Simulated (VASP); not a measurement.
# SiC in VASP: single point with PBE+D4

Aim: the single point of SiC with PBE+D4.

Everything below comes from runs of VASP 6.6.1. Logs are shortened: lines on timing, memory, paths and dates and some standing lists are left out, and cuts for length are marked.

**1. The cell of the first run**

The cell holds a slab with vacuum, 2 atoms: a = 3.159 Å, b = 3.159 Å, c = 18.200 Å, α = 90.00°, β = 90.00°, γ = 120.00°.

**2. Single point, PBE+D4**

Input file INCAR:

```
  PREC = Accurate
  ENCUT = 520
  EDIFF = 1E-6
  ISMEAR = 0
  SIGMA = 0.04
  LREAL = F
  LASPH = T
  NELM = 120
  ALGO = Normal
  ISIF = 2
  LWAVE = F
  LCHARG = T
  LDIPOL = T
  IDIPOL = 3
  DIPOL = 0.5 0.5 0.601
  GGA = PE
  IVDW = 13
  LELF = T
  LVHAR = T
  LVACPOTAV = T
  NBANDS = 11
  GGA_COMPAT = F
  NELMDL = -8
```

Input file KPOINTS:

```
Automatic mesh
0
Gamma
  12 12 1
```

Input file POSCAR:

```
SiC
1.0
    3.1593953993      0.0000000000      0.0000000000
   -1.5796976997      2.7361166764      0.0000000000
    0.0000000000      0.0000000000     18.2000000000
Si C
1 1
Direct
    0.0000000000      0.0000000000      0.6010738855
    0.6666666667      0.3333333333      0.6014732373
```

Potentials or basis: VASP PAW PBE potentials, release 64 (Si, C).

Launch:

```
> cat potpaw_PBE.64/Si/POTCAR potpaw_PBE.64/C/POTCAR > POTCAR
> mpirun -np 1 vasp_std > vasp.out
```

OUTCAR:

```text
PREC = Accurate
   ENCUT = 520
   EDIFF = 1E-6
   ISMEAR = 0
   LREAL = F
   LASPH = T
   NELM = 120
   ISIF = 2
   GGA = PE
   IVDW = 13
   NELMDL = -8

 ion  position               nearest neighbor table
   1  0.000  0.000  0.601-   2 1.82   2 1.82   2 1.82
   2  0.667  0.333  0.601-   1 1.82   1 1.82   1 1.82

  LATTYP: Found a hexagonal cell.
 ALAT       =     3.1593953993
 C/A-ratio  =     5.7605958419

  Lattice vectors:

 A1 = (   3.1593953993,   0.0000000000,   0.0000000000)
 A2 = (  -1.5796976997,   2.7361166764,   0.0000000000)
 A3 = (   0.0000000000,   0.0000000000,  18.2000000000)

Analysis of symmetry for initial positions (statically):
=====================================================================
 Subroutine PRICEL returns:
 Original cell was already a primitive cell.

 Routine SETGRP: Setting up the symmetry group for a
 hexagonal supercell.

 Subroutine GETGRP returns: Found  6 space group operations
 (whereof  6 operations were pure point group operations)
 out of a pool of 24 trial point group operations.

The static configuration has the point symmetry C_3v.

Analysis of symmetry for dynamics (positions and initial velocities):
=====================================================================
 Subroutine PRICEL returns:
 Original cell was already a primitive cell.

 Routine SETGRP: Setting up the symmetry group for a
 hexagonal supercell.

 Subroutine GETGRP returns: Found  6 space group operations
 (whereof  6 operations were pure point group operations)
 out of a pool of 24 trial point group operations.

The dynamic configuration has the point symmetry C_3v.

 Subroutine INISYM returns: Found  6 space group operations
 (whereof  6 operations are pure point group operations),
 and found     1 'primitive' translations

----------------------------------------------------------------------------------------

                                     Primitive cell

  volume of cell :     157.3294

  direct lattice vectors                    reciprocal lattice vectors
     3.159395399  0.000000000  0.000000000     0.316516255  0.182740745  0.000000000
    -1.579697700  2.736116676  0.000000000     0.000000000  0.365481490  0.000000000
     0.000000000  0.000000000 18.200000000     0.000000000  0.000000000  0.054945055

  length of vectors
     3.159395399  3.159395399 18.200000000     0.365481490  0.365481490  0.054945055

  position of ions in fractional coordinates (direct lattice)
     0.000000000  0.000000000  0.601073885
     0.666666667  0.333333333  0.601473237

  ion indices of the primitive-cell ions
   primitive index   ion index
                 1           1
                 2           2

----------------------------------------------------------------------------------------

 KPOINTS: Automatic mesh

Automatic generation of k-mesh.
 Grid dimensions read from file:
 generate k-points for:   12   12    1

 Generating k-lattice:

  Cartesian coordinates                     Fractional coordinates (reciprocal lattice)
     0.026376355  0.015228395  0.000000000     0.083333333 -0.000000000  0.000000000
     0.000000000  0.030456791  0.000000000     0.000000000  0.083333333  0.000000000
     0.000000000  0.000000000  0.054945055     0.000000000  0.000000000  1.000000000

  Length of vectors
     0.030456791  0.030456791  0.054945055

  Shift w.r.t. Gamma in fractional coordinates (k-lattice)
     0.000000000  0.000000000  0.000000000

 Subroutine IBZKPT returns following result:
 ===========================================

 Found     19 irreducible k-points:

 Following reciprocal coordinates:
            Coordinates               Weight
  0.000000  0.000000  0.000000      1.000000
  0.083333 -0.000000  0.000000      6.000000
  0.166667 -0.000000  0.000000      6.000000
  0.250000 -0.000000  0.000000      6.000000
  0.333333 -0.000000  0.000000      6.000000
  0.416667  0.000000  0.000000      6.000000
[... 11 lines left out ...]
  0.333333  0.250000  0.000000     12.000000
  0.333333  0.333333  0.000000      2.000000
   k-points           NKPTS =     19   k-points in BZ     NKDIM =     19   number of bands    NBANDS=     11
   number of dos      NEDOS =    301   number of ions     NIONS =      2
   total plane-waves  NPLWV =  80640
   dimension x,y,z NGX =    24 NGY =   24 NGZ =  140
   dimension x,y,z NGXF=    48 NGYF=   48 NGZF=  280
   ions per type =               1   1
   NGX,Y,Z   is equivalent  to a cutoff of  12.63, 12.63, 12.79 a.u.
   NGXF,Y,Z  is equivalent  to a cutoff of  25.26, 25.26, 25.58 a.u.
 SYSTEM =  unknown system
   PREC   = accura    normal or accurate (medium, high low for compatibility)
   ISTART =      0    job   : 0-new  1-cont  2-samecut
   ICHARG =      2    charge: 1-file 2-atom 10-const
   ISPIN  =      1    spin polarized calculation?
   LNONCOLLINEAR =      F non collinear calculations
   LSORBIT =      F    spin-orbit coupling
   LASPH  =      T    aspherical Exc in radial PAW
   ENCUT  =  520.0 eV  38.22 Ry    6.18 a.u.   5.87  5.87 33.84*2*pi/ulx,y,z
   NELM   =    120;   NELMIN=  2; NELMDL= -8     # of ELM steps
   EDIFF  = 0.1E-05   stopping-criterion for ELM
   LREAL  =      F    real-space projection
   EDIFFG = 0.1E-04   stopping-criterion for IOM
   NSW    =      0    number of steps for IOM
   IBRION =     -1    ionic relax: 0-MD 1-quasi-New 2-CG
   NFREE  =      0    steps in history (QN), initial steepest desc. (CG)
   ISIF   =      2    stress and relaxation
   ISYM   =      2    0-nonsym 1-usesym 2-fastsym
   POTIM  = 0.5000    time-step for ionic-motion
   TEBEG  =    0.0;   TEEND  =   0.0 temperature during run
   PSTRESS=    0.0 pullay stress
   NELECT =       8.0000    total number of electrons
   NUPDOWN=      -1.0000    fix difference up-down
   EMIN   =  10.00;   EMAX   =-10.00  energy-range for DOS
   EFERMI =   0.00;   METHOD = LEGACY
   ISMEAR =     0;   SIGMA  =   0.04  broadening in eV -4-tet -1-fermi 0-gaus
   EFERMI_NEDOS =   21; number of points for ismear=-14 and -15
   IALGO  =     38    algorithm
   IMIX   =      4    mixing-type and parameters
     AMIX     =   0.40;   BMIX     =  1.00
     AMIX_MAG =   1.60;   BMIX_MAG =  1.00
  volume/ion in A,a.u.               =      78.66       530.86
  Fermi-wavevector in a.u.,A,eV,Ry     =   0.606506  1.146129  5.004890  0.367849
  Thomas-Fermi vector in A             =   1.660624
   LORBIT       =      0    0 simple, 1 ext, 2 COOP (PROOUT), +10 PAW based schemes
   GGA     = PE    functional components
   LHFCALC =     F    Hartree Fock is set to
   AEXX    =    0.0000 exact exchange contribution
   IVDW    =    13    specifies the selected vdW correction
   LEPSILON=     F    determine dielectric tensor
   LRPA    =     F    only Hartree local field effects (RPA)
 non-spin polarized calculation
 Gauss-broadening in eV      SIGMA  =   0.04
  energy-cutoff  :      520.00
  volume of cell :      157.33
 maximum number of plane-waves:      4260
 NGX is ok and might be reduce to    24
   NGX = 11   NGY = 11   NGZ = 67

 dipolmoment           0.000000      0.000000     -0.000000 electrons x Angstroem

 number of electron       8.0000001 magnetization

 dipolmoment           0.000000      0.000000      0.001622 electrons x Angstroem

 Free energy of the ion-electron system (eV)
  ---------------------------------------------------
  ext. energy  EPLUGINS =         0.00000000
  ---------------------------------------------------
  free energy    TOTEN  =       -14.00625473 eV

  energy without entropy =      -14.00625473  energy(sigma->0) =      -14.00625473

 E-fermi :  -3.0683     XC(G=0):  -2.3690

 val. band max:       -3.2834598226   @ k =   0.3333   0.3333   0.0000
 cond. band min:      -0.9244632245   @ k =   0.3333   0.3333   0.0000
 fundamental gap:      2.3589965980
 Fermi energy:        -3.0682771117

 k-point     1 :       0.0000    0.0000    0.0000
  band No.  band energies     occupation
      1     -16.7328      2.00000
      2      -6.8838      2.00000
      3      -4.6993      2.00000
      4      -4.6993      2.00000
      5      -0.3470      0.00000
      6       1.4774      0.00000
      7       1.7513      0.00000
      8       2.4703      0.00000
      9       3.1066      0.00000
     10       3.7871      0.00000
     11       3.7871      0.00000

 k-point     2 :       0.0833   -0.0000    0.0000
  band No.  band energies     occupation
      1     -16.6238      2.00000
      2      -6.7695      2.00000
      3      -5.2076      2.00000
      4      -4.8309      2.00000
      5      -0.1370      0.00000
      6       1.5983      0.00000
      7       1.9077      0.00000
      8       2.6351      0.00000
      9       3.2022      0.00000
     10       3.5691      0.00000
     11       4.1348      0.00000

 k-point     3 :       0.1667   -0.0000    0.0000
  band No.  band energies     occupation
      1     -16.3007      2.00000
      2      -6.4306      2.00000
      3      -6.4017      2.00000
      4      -5.1565      2.00000
      5       0.3016      0.00000
      6       1.9229      0.00000
      7       2.2196      0.00000
      8       2.6788      0.00000
      9       3.3424      0.00000
     10       3.6716      0.00000
     11       4.4838      0.00000
[... 197 lines left out ...]
 k-point    18 :       0.3333    0.2500    0.0000
  band No.  band energies     occupation
      1     -13.5998      2.00000
      2     -10.5479      2.00000
      3      -8.3506      2.00000
      4      -3.5432      2.00000
      5      -0.7392      0.00000
      6       3.0983      0.00000
      7       3.9295      0.00000
      8       4.7960      0.00000
      9       6.5068      0.00000
     10       6.8062      0.00000
     11       7.1921      0.00000

 k-point    19 :       0.3333    0.3333    0.0000
  band No.  band energies     occupation
      1     -13.3833      2.00000
      2     -10.5731      2.00000
      3      -8.7806      2.00000
      4      -3.2835      2.00000
      5      -0.9245      0.00000
      6       3.5567      0.00000
      7       3.5838      0.00000
      8       5.2289      0.00000
      9       6.9880      0.00000
     10       7.9105      0.00000
     11       8.0414      0.00000

------------------------ aborting loop because EDIFF is reached ----------------------------------------

  DFT-D4 for vdW energy calculation

  Edisp (eV):   -0.33597

  FORCE on cell =-STRESS in cart. coord.  units (eV):
  Direction    XX          YY          ZZ          XY          YZ          ZX
  --------------------------------------------------------------------------------------
  -------------------------------------------------------------------------------------
  Total      -2.17949    -2.17949    -0.00665     0.00000     0.00000    -0.00000
  in kB     -22.19498   -22.19498    -0.06773     0.00000     0.00000    -0.00000
  external pressure =      -14.82 kB  Pullay stress =        0.00 kB

 VOLUME and BASIS-vectors are now :
 -----------------------------------------------------------------------------
  energy-cutoff  :      520.00
  volume of cell :      157.33
      direct lattice vectors                 reciprocal lattice vectors
     3.159395399  0.000000000  0.000000000     0.316516255  0.182740745  0.000000000
    -1.579697700  2.736116676  0.000000000     0.000000000  0.365481490  0.000000000
     0.000000000  0.000000000 18.200000000     0.000000000  0.000000000  0.054945055

 POSITION                                       TOTAL-FORCE (eV/Angst)
 -----------------------------------------------------------------------------------
      0.00000      0.00000     10.93954         0.000000     -0.000000      0.042638
      1.57970      0.91204     10.94681        -0.000000      0.000000     -0.042638
 -----------------------------------------------------------------------------------
    total drift:                                0.000000      0.000000      0.000044

  FREE ENERGIE OF THE ION-ELECTRON SYSTEM (eV)
  ---------------------------------------------------
  free  energy   TOTEN  =       -14.3422249450 eV

  energy  without entropy=      -14.3422249450  energy(sigma->0) =      -14.34222495

 vacuum level on the upper side and lower side of the slab         1.787         1.754
```

Run time: 20 s. Hardware: 1 thread of Intel Xeon 6975P-C (Granite Rapids), shared host; peak memory 0.27 GiB.

What came out:

```
Free energy                : -14.3422 eV
Largest force              : 0.043 eV/Å
Band gap on the k mesh     : 2.36 eV
Dispersion energy per atom : -0.168 eV
```

Forces on the atoms (eV/Å):
```
Si   0.000  0.000  0.043
C    0.000  0.000 -0.043
```

Levels at points of the mesh, in eV from the valence-band top:
| k point | band 1 | band 2 | band 3 | band 4 | band 5 | band 6 | band 7 | band 8 |
| --- | --- | --- | --- | --- | --- | --- | --- | --- |
| (0.00, 0.00, 0.00) | -13.45 | -3.60 | -1.42 | -1.42 | 2.94 | 4.76 | 5.03 | 5.75 |
| (0.50, 0.00, 0.00) | -10.66 | -7.78 | -2.89 | -0.68 | 2.42 | 3.49 | 7.81 | 8.95 |
